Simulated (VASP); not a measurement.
Runs of VASP 6.6.1 on La2Hf2O. The structure is that of space group P4/mmm (No. 123), or close to it. The cells are those of the table. The cell was generated, and may not be a known phase.

```tsv
task	cell	k mesh	cutoff (eV)	gap on the mesh (eV)	pressure (GPa)	relaxed volume (Å³/atom)
relaxation of cell and atoms	relaxed from a = 4.437, b = 4.437, c = 5.903 Å, 5 atoms	4 × 4 × 4	600	none	0.0	22.22
single point	a = 4.437, b = 4.437, c = 5.903 Å, 5 atoms	4 × 4 × 4	520	none	-2.1	-
relaxation of cell and atoms	relaxed from a = 4.548, b = 4.548, c = 5.421 Å, 5 atoms	8 × 8 × 8	600	none	0.0	(b)
single point	a = 4.548, b = 4.548, c = 5.421 Å, 5 atoms	4 × 4 × 4	520	none	-0.7	-
single point	a = 4.542, b = 4.542, c = 5.415 Å, 5 atoms	8 × 8 × 8	520	none	(a)	-
```

Alike in all rows: level PBE; potentials or basis VASP PAW PBE potentials, release 64 (La, Hf_pv, O); no spin polarisation; smearing gaussian 0.1 eV.

Task: Fill in the values left out.

Result: (a) -0.5; (b) 22.20.

Caveats: spin-orbit coupling is left out, which moves the levels of the heavy elements; the stress differs along the axes, from -8 to 1 GPa (at least some runs).

A k mesh can miss the band edges, and the runs leave out spin-orbit coupling on Hf, La.

A gap of «none» marks levels without a gap at the run's occupations.

Wall-clock times with 5 atoms in the input: PBE single point (3 runs), 51 s to 2.8 min each; PBE cell relaxation (2 runs), 4.4 to 8.4 min each. They ran on one MPI rank of Intel Xeon 6975P-C (Granite Rapids). Launch command: `mpirun -np 1 vasp_std > vasp.out`. The times give a sense of scale, and aren't a controlled comparison. The hosts were shared with other jobs, which can slow a run.
